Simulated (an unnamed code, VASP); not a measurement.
MnFe2N2 in VASP and in the unnamed code

Contents of INCAR:

```
SYSTEM = MnFe2N2
ALGO     = Normal         ! electronic algorithm
EDIFF    = 1E-6           ! SCF threshold, eV
ENCUT    = 520            ! plane-wave cutoff, eV
GGA      = PE             ! functional
ISIF     = 2              ! what is computed and relaxed
ISMEAR   = 0              ! smearing method
ISPIN    = 2              ! spin polarisation
LASPH    = .TRUE.         ! aspherical terms in the spheres
LCHARG   = .TRUE.         ! write CHGCAR
LELF     = .TRUE.         ! ELF
LMAXMIX  = 4              ! l up to which the mixer works
LORBIT   = 11             ! projections on sites
LREAL    = .FALSE.        ! projectors in reciprocal space
LVHAR    = .TRUE.       
LWAVE    = .FALSE.        ! write WAVECAR
MAGMOM   = 0.5 0 0 0 0    ! initial moments
NBANDS   = 32             ! bands
NELM     = 150            ! most SCF steps
PREC     = Accurate       ! precision mode
SIGMA    = 0.1            ! smearing width, eV
```

KPOINTS

```
k-points
0
G
  12 12 6
  0 0 0
```

POSCAR

```
MnFe2N2
1.0
    2.8941413859      0.0000000000      0.0000000000
   -1.4470706929      2.5063999623      0.0000000000
    0.0000000000      0.0000000000      6.2943681112
Mn Fe N
1 2 2
Direct
    0.0000000000      0.0000000000      0.5000000000
    0.6666666667      0.3333333333      0.1671980000
    0.3333333333      0.6666666667      0.8328020000
    0.6666666667      0.3333333333      0.7068130000
    0.3333333333      0.6666666667      0.2931870000
```

Input for the unnamed code:

```yaml
crystal:
  lattice:
    - [2.8941413859, 0.0, 0.0]
    - [-1.4470706929, 2.5063999623, 0.0]
    - [0.0, 0.0, 6.2943681112]
  atoms:
    - { symbol: Mn, position: [0.0, 0.0, 0.5], spin: 0.5 }
    - { symbol: Fe, position: [0.6666666667, 0.3333333333, 0.167198] }
    - { symbol: Fe, position: [0.3333333333, 0.6666666667, 0.832802] }
    - { symbol: "N", position: [0.6666666667, 0.3333333333, 0.706813] }
    - { symbol: "N", position: [0.3333333333, 0.6666666667, 0.293187] }
basis:
  ecutwfc: 420
kpoints:
  mp_grid: { grid: [12, 12, 6] }
hamiltonian:
  xc: pbe
scf:
  occupations: { method: gaussian, width: 0.1 }
  lower_state_search: "off"
output:
  forces: true
  stress: true
  eigenvalues: true
  populations: true
magnetization:
  spin_polarized: true
```

Alike in both runs: task single point; functional PBE; k mesh 12 × 12 × 6; occupations gaussian, width 0.1 eV; collinear spin.

```csv
,VASP,unnamed code
version,VASP 6.6.1,unnamed code
potentials or method,"VASP PAW PBE potentials, release 64 (Mn_pv, Fe, N)","scalar-relativistic, plane waves, PAW"
plane-wave cutoff (eV),520,420
valence electrons in the cell,39,57
```

The unnamed code gave:

```
gap on the k mesh at the Fermi level (eV)                     : none
pressure (GPa)                                                : -1.7
traceless stress, the component that is largest in VASP (GPa) : -0.18
rms of the force components (eV/Å)                            : 0.028
net moment per atom (μB)                                      : 0.55
size of the moment on the site where the two differ most (μB) : 2.42
```

Estimate VASP's values.

gap on the k mesh at the Fermi level (eV): none; pressure (GPa): -6.2; traceless stress, the component that is largest in VASP (GPa): -5.58; rms of the force components (eV/Å): 0.199; net moment per atom (μB): 0.08; size of the moment on the site where the two differ most (μB): 0.12.

The net moments are unlike, so the other rows may belong to different states. Site moments also hang on the region over which each program counts them. Atom by atom the forces differ by 0.182 eV/Å (rms over components). A gap of «none» marks a metal or a gap that the smearing closes. VASP's potentials hold 39 valence electrons a cell and the unnamed code's 57, so a difference there can come from the potentials and not from the codes.

Cost of the runs:

- unnamed code: 33 s of wall time on 1 thread of an Arm Neoverse V2, started by `dft run input.yaml --threads 1 --pin off --max-ram 2560MiB --backend cpu --events-out ev --progress --plain --runs-dir out`.

Each time is that of a single run on a host shared with other jobs, which can slow it. A run may also have computed things that aren't shown. The unnamed code was a development build.
